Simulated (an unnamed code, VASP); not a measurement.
Two plane-wave programs on Mg

```
Mg
1.0
    -2.53917    2.53917    1.35687
     2.53917   -2.53917    1.35687
     2.53917    2.53917   -1.35687
Mg
2
Direct
  0.62500 0.87500 0.75000
  0.37500 0.12500 0.25000
```

Change from the starting cell: volume scaled by 0.68, PAW files.

Alike in both runs: task single point; functional PBE; k mesh 16 × 16 × 16; occupations fermi-dirac, width 0.05 eV; no spin polarisation.

```csv
,VASP,unnamed code
version,VASP 6.6.1,unnamed code
potentials or method,"VASP PAW PBE potentials, release 64 (Mg)","PAW with the unnamed code's default frozen-core files, scalar-relativistic"
plane-wave cutoff (eV),520,420
valence electrons in the cell,4,20
```

|  | VASP | unnamed code | unnamed code less VASP |
| --- | --- | --- | --- |
| pressure (GPa) | 21.1 | 21.0 | -0.05 |

VASP's potentials hold 4 valence electrons a cell and the unnamed code's 20, so a difference there can come from the potentials and not from the codes.

Cost of the runs:

|  | VASP | unnamed code |
| --- | --- | --- |
| wall time | not given | 10 s |
| run on | 1 core | 1 thread |
| processor | Intel Xeon Platinum 8488C (Sapphire Rapids) | Arm Neoverse V1 |
| launch command | `mpirun -np 1 vasp_std > vasp.out` | `dft run input.yaml --threads 1 --pin off --max-ram 2048MiB --backend cpu --events-out ev --progress --plain --runs-dir out` |

Each time is that of a single run on a shared host, so it is rough. A time includes anything else that the run computed. The unnamed code was a development build. These times show the scale of the cost.
